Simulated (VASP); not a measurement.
# BeAs3 (Pm-3m) in VASP: relaxation of cell and atoms with PBE

Aim: the relaxation of cell and atoms of BeAs3 with PBE.

Everything below comes from runs of VASP 6.6.1. Logs are shortened: lines on timing, memory, paths and dates and some standing lists are left out, and cuts for length are marked.

## 1. The cell of the first run

Symmetry: Pm-3m, No. 221, cubic system. The conventional cell has a = 4.090 Å, b = 4.090 Å, c = 4.090 Å, α = 90.00°, β = 90.00°, γ = 90.00°. Be (site symmetry m-3m) has 12 As at 2.89 Å within 3.8 Å. Within 3.8 Å of As (site symmetry 4/mmm) lie 4 Be at 2.89 Å and 8 As at 2.89 Å.

## 2. Relaxation of cell and atoms, PBE

INCAR

```
ALGO     = Normal         # electronic algorithm
EDIFF    = 1E-7           # SCF threshold, eV
EDIFFG   = -0.01          # ionic threshold
ENCUT    = 600            # plane-wave cutoff, eV
GGA      = PE             # functional
IBRION   = 2              # ionic algorithm
ISIF     = 3              # what is computed and relaxed
ISMEAR   = 0              # smearing method
LASPH    = T              # aspherical terms in the spheres
LCHARG   = F              # write CHGCAR
LREAL    = F              # projectors in reciprocal space
LWAVE    = F              # write WAVECAR
NELM     = 80             # most SCF steps
NSW      = 100            # ionic steps
PREC     = Accurate       # precision mode
SIGMA    = 0.1            # smearing width, eV
```

KPOINTS

```
k-points
0
Gamma
  12 12 12
```

POSCAR

```
BeAs3
1.0
    4.0895740146      0.0000000000      0.0000000000
    0.0000000000      4.0895740146      0.0000000000
    0.0000000000      0.0000000000      4.0895740146
Be As
1 3
Direct
    0.0000000000      0.0000000000      0.0000000000
    0.0000000000      0.5000000000      0.5000000000
    0.5000000000      0.0000000000      0.5000000000
    0.5000000000      0.5000000000      0.0000000000
```

Potentials or basis: VASP PAW PBE potentials, release 64 (Be, As).

Launch:

```bash
$ cat potpaw_PBE.64/Be/POTCAR potpaw_PBE.64/As/POTCAR > POTCAR
$ mpirun -np 1 vasp_std > vasp.out
```

OUTCAR:

```text
EDIFF = 1E-7
   EDIFFG = -0.01
   ENCUT = 600
   GGA = PE
   IBRION = 2
   ISIF = 3
   ISMEAR = 0
   LASPH = T
   LREAL = F
   NELM = 80
   NSW = 100
   PREC = Accurate

 ion  position               nearest neighbor table
   1  0.000  0.000  0.000-
   2  0.000  0.500  0.500-   3 2.89   4 2.89   4 2.89   3 2.89   3 2.89   4 2.89   4 2.89   3 2.89

   3  0.500  0.000  0.500-   2 2.89   4 2.89   4 2.89   2 2.89   4 2.89   4 2.89   2 2.89   2 2.89

   4  0.500  0.500  0.000-   2 2.89   3 2.89   2 2.89   3 2.89   3 2.89   3 2.89   2 2.89   2 2.89

  LATTYP: Found a simple cubic cell.
 ALAT       =     4.0895740146

  Lattice vectors:

 A1 = (   4.0895740146,   0.0000000000,   0.0000000000)
 A2 = (   0.0000000000,   4.0895740146,   0.0000000000)
 A3 = (   0.0000000000,   0.0000000000,   4.0895740146)

Analysis of symmetry for initial positions (statically):
=====================================================================
 Subroutine PRICEL returns:
 Original cell was already a primitive cell.

 Routine SETGRP: Setting up the symmetry group for a
 simple cubic supercell.

 Subroutine GETGRP returns: Found 48 space group operations
 (whereof 48 operations were pure point group operations)
 out of a pool of 48 trial point group operations.

The static configuration has the point symmetry O_h .

Analysis of symmetry for dynamics (positions and initial velocities):
=====================================================================
 Subroutine PRICEL returns:
 Original cell was already a primitive cell.

 Routine SETGRP: Setting up the symmetry group for a
 simple cubic supercell.

 Subroutine GETGRP returns: Found 48 space group operations
 (whereof 48 operations were pure point group operations)
 out of a pool of 48 trial point group operations.

The dynamic configuration has the point symmetry O_h .

 Subroutine INISYM returns: Found 48 space group operations
 (whereof 48 operations are pure point group operations),
 and found     1 'primitive' translations

----------------------------------------------------------------------------------------

                                     Primitive cell

  volume of cell :      68.3966

  direct lattice vectors                    reciprocal lattice vectors
     4.089574015  0.000000000  0.000000000     0.244524245  0.000000000  0.000000000
     0.000000000  4.089574015  0.000000000     0.000000000  0.244524245  0.000000000
     0.000000000  0.000000000  4.089574015     0.000000000  0.000000000  0.244524245

  length of vectors
     4.089574015  4.089574015  4.089574015     0.244524245  0.244524245  0.244524245

  position of ions in fractional coordinates (direct lattice)
     0.000000000  0.000000000  0.000000000
     0.000000000  0.500000000  0.500000000
     0.500000000  0.000000000  0.500000000
     0.500000000  0.500000000  0.000000000

  ion indices of the primitive-cell ions
   primitive index   ion index
                 1           1
                 2           2
                 3           3
                 4           4

----------------------------------------------------------------------------------------

 KPOINTS: k-points

Automatic generation of k-mesh.
 Grid dimensions read from file:
 generate k-points for:   12   12   12

 Generating k-lattice:

  Cartesian coordinates                     Fractional coordinates (reciprocal lattice)
     0.020377020  0.000000000  0.000000000     0.083333333  0.000000000  0.000000000
     0.000000000  0.020377020  0.000000000     0.000000000  0.083333333  0.000000000
     0.000000000  0.000000000  0.020377020     0.000000000  0.000000000  0.083333333

  Length of vectors
     0.020377020  0.020377020  0.020377020

  Shift w.r.t. Gamma in fractional coordinates (k-lattice)
     0.000000000  0.000000000  0.000000000

 Subroutine IBZKPT returns following result:
 ===========================================

 Found     84 irreducible k-points:

 Following reciprocal coordinates:
            Coordinates               Weight
  0.000000  0.000000  0.000000      1.000000
  0.083333  0.000000  0.000000      6.000000
  0.166667  0.000000  0.000000      6.000000
  0.250000  0.000000  0.000000      6.000000
  0.333333  0.000000  0.000000      6.000000
  0.416667  0.000000  0.000000      6.000000
[... 16 lines left out ...]
  0.333333  0.333333  0.000000     12.000000
  0.416667  0.333333  0.000000     24.000000
 [... further k-points ...]
   k-points           NKPTS =     84   k-points in BZ     NKDIM =     84   number of bands    NBANDS=     12
   number of dos      NEDOS =    301   number of ions     NIONS =      4
   total plane-waves  NPLWV =  46656
   dimension x,y,z NGX =    36 NGY =   36 NGZ =   36
   dimension x,y,z NGXF=    72 NGYF=   72 NGZF=   72
   ions per type =               1   3
   NGX,Y,Z   is equivalent  to a cutoff of  14.63, 14.63, 14.63 a.u.
   NGXF,Y,Z  is equivalent  to a cutoff of  29.27, 29.27, 29.27 a.u.
 SYSTEM =  unknown system
   PREC   = accura    normal or accurate (medium, high low for compatibility)
   ISTART =      0    job   : 0-new  1-cont  2-samecut
   ICHARG =      2    charge: 1-file 2-atom 10-const
   ISPIN  =      1    spin polarized calculation?
   LNONCOLLINEAR =      F non collinear calculations
   LSORBIT =      F    spin-orbit coupling
   LASPH  =      T    aspherical Exc in radial PAW
   ENCUT  =  600.0 eV  44.10 Ry    6.64 a.u.   8.17  8.17  8.17*2*pi/ulx,y,z
   NELM   =     80;   NELMIN=  2; NELMDL= -5     # of ELM steps
   EDIFF  = 0.1E-06   stopping-criterion for ELM
   LREAL  =      F    real-space projection
   EDIFFG = -.1E-01   stopping-criterion for IOM
   NSW    =    100    number of steps for IOM
   IBRION =      2    ionic relax: 0-MD 1-quasi-New 2-CG
   NFREE  =      1    steps in history (QN), initial steepest desc. (CG)
   ISIF   =      3    stress and relaxation
   ISYM   =      2    0-nonsym 1-usesym 2-fastsym
   POTIM  = 0.5000    time-step for ionic-motion
   TEBEG  =    0.0;   TEEND  =   0.0 temperature during run
   PSTRESS=    0.0 pullay stress
   NELECT =      17.0000    total number of electrons
   NUPDOWN=      -1.0000    fix difference up-down
   EMIN   =  10.00;   EMAX   =-10.00  energy-range for DOS
   EFERMI =   0.00;   METHOD = LEGACY
   ISMEAR =     0;   SIGMA  =   0.10  broadening in eV -4-tet -1-fermi 0-gaus
   EFERMI_NEDOS =   21; number of points for ismear=-14 and -15
   IALGO  =     38    algorithm
   IMIX   =      4    mixing-type and parameters
     AMIX     =   0.40;   BMIX     =  1.00
     AMIX_MAG =   1.60;   BMIX_MAG =  1.00
  volume/ion in A,a.u.               =      17.10       115.39
  Fermi-wavevector in a.u.,A,eV,Ry     =   1.029310  1.945115 14.415102  1.059480
  Thomas-Fermi vector in A             =   2.163352
   LORBIT       =      0    0 simple, 1 ext, 2 COOP (PROOUT), +10 PAW based schemes
   GGA     = PE    functional components
   LHFCALC =     F    Hartree Fock is set to
   AEXX    =    0.0000 exact exchange contribution
   IVDW    =     0    specifies the selected vdW correction
   LEPSILON=     F    determine dielectric tensor
   LRPA    =     F    only Hartree local field effects (RPA)
 conjugate gradient relaxation of ions
 non-spin polarized calculation
 Gauss-broadening in eV      SIGMA  =   0.10
  energy-cutoff  :      600.00
  volume of cell :       68.40
 maximum number of plane-waves:      2301
 NGX is ok and might be reduce to    36

--------------------------------------- Ionic step        1  -------------------------------------------

 number of electron      17.0000002 magnetization

 Free energy of the ion-electron system (eV)
  ---------------------------------------------------
  ext. energy  EPLUGINS =         0.00000000
  ---------------------------------------------------
  free energy    TOTEN  =       -15.18440281 eV

  energy without entropy =      -15.17080276  energy(sigma->0) =      -15.17760278

------------------------ aborting loop because EDIFF is reached ----------------------------------------

  FORCE on cell =-STRESS in cart. coord.  units (eV):
  Direction    XX          YY          ZZ          XY          YZ          ZX
  --------------------------------------------------------------------------------------
  -------------------------------------------------------------------------------------
  Total        0.4465303      0.4465303      0.4465303      0.0000000      0.0000000     -0.0000000
  in kB       10.4598933     10.4598933     10.4598933      0.0000000      0.0000000     -0.0000000
  external PRESSURE =      10.4598933 kB  Pullay stress =       0.0000000 kB
[... 61 lines left out ...]
  energy  without entropy=      -15.1737104363  energy(sigma->0) =      -15.18046556

--------------------------------------- Ionic step        3  -------------------------------------------

 number of electron      17.0000001 magnetization

 Free energy of the ion-electron system (eV)
  ---------------------------------------------------
  ext. energy  EPLUGINS =         0.00000000
  ---------------------------------------------------
  free energy    TOTEN  =       -15.18735048 eV

  energy without entropy =      -15.17381634  energy(sigma->0) =      -15.18058341

 E-fermi :   6.2199     XC(G=0): -10.4947

 val. band max:        6.2093677271   @ k =   0.4167   0.2500   0.0000
 cond. band min:       6.2374887945   @ k =   0.4167   0.1667   0.1667
 fundamental gap:      0.0281210673
 Fermi energy:         6.2199156495

 k-point     1 :       0.0000    0.0000    0.0000
  band No.  band energies     occupation
      1      -8.6214      2.00000
      2      -2.2667      2.00000
      3      -2.2667      2.00000
      4       0.9905      2.00000
      5       0.9905      2.00000
      6       0.9905      2.00000
      7       4.8584      2.00000
      8       7.2830      0.00000
      9       7.2830      0.00000
     10       7.2830      0.00000
     11       8.6981      0.00000
     12       8.6981      0.00000
[... 331 lines left out ...]
 k-point    24 :       0.4167    0.3333    0.0000
  band No.  band energies     occupation
      1      -6.5919      2.00000
      2      -5.0802      2.00000
      3      -3.9304      2.00000
      4       0.1955      2.00000
      5       2.7983      2.00000
      6       3.2495      2.00000
      7       4.6335      2.00000
      8       4.9086      2.00000
      9       5.6155      2.00000
     10       6.2602      0.56865
     11       8.7181      0.00000
     12       8.8297      0.00000

 [... further k-points ...]

------------------------ aborting loop because EDIFF is reached ----------------------------------------

  FORCE on cell =-STRESS in cart. coord.  units (eV):
  Direction    XX          YY          ZZ          XY          YZ          ZX
  --------------------------------------------------------------------------------------
  -------------------------------------------------------------------------------------
  Total        0.0015754      0.0015754      0.0015754      0.0000000      0.0000000     -0.0000000
  in kB        0.0364146      0.0364146      0.0364146      0.0000000      0.0000000     -0.0000000
  external PRESSURE =       0.0364146 kB  Pullay stress =       0.0000000 kB
[... 19 lines left out ...]
  FREE ENERGIE OF THE ION-ELECTRON SYSTEM (eV)
  ---------------------------------------------------
  free  energy   TOTEN  =       -15.1873504827 eV

  energy  without entropy=      -15.1738163446  energy(sigma->0) =      -15.18058341

 reached required accuracy - stopping structural energy minimisation
```

Run time: 4.2 min. Hardware: 1 thread of Intel Xeon 8259CL, shared host; peak memory 0.27 GiB.

Results:

```
Free energy                           : -15.1874 eV
Relaxed volume                        : 17.33 Å³/atom
Relaxed cell                          : a = 4.108 Å, b = 4.108 Å, c = 4.108 Å, α = 90.00°, β = 90.00°, γ = 90.00°
Space group after relaxing (to 0.1 Å) : Pm-3m (No. 221)
Energy gained by relaxing             : 0.7 meV/atom
Ionic steps                           : 3
Pressure after relaxing               : 0.0 GPa
Band gap on the k mesh                : zero (an odd number of electrons rules out a gap without spin polarisation)
```

Step by step:
| step | energy change (eV) | largest force (eV/Å) | pressure (GPa) | volume (Å³) |
| --- | --- | --- | --- | --- |
| 1 | 0.0000 | 0.0000 | 1.05 | 68.40 |
| 2 | -0.0028 | 0.0000 | -0.21 | 69.51 |
| 3 | -0.0029 | 0.0000 | 0.00 | 69.31 |

Final structure:
```yaml
crystal:
  lattice:
    - [4.10776, 0.00000, 0.00000]
    - [0.00000, 4.10776, 0.00000]
    - [0.00000, 0.00000, 4.10776]
  atoms:
    - { symbol: Be, position: [0.00000, 0.00000, 0.00000] }
    - { symbol: As, position: [0.00000, 0.50000, 0.50000] }
    - { symbol: As, position: [0.50000, 0.00000, 0.50000] }
    - { symbol: As, position: [0.50000, 0.50000, 0.00000] }
```

Caveat: an odd number of electrons without spin polarisation forces a metal; a magnetic or distorted state may lie lower.

The gap in the log of VASP goes by the Fermi energy; the results here count the filled bands.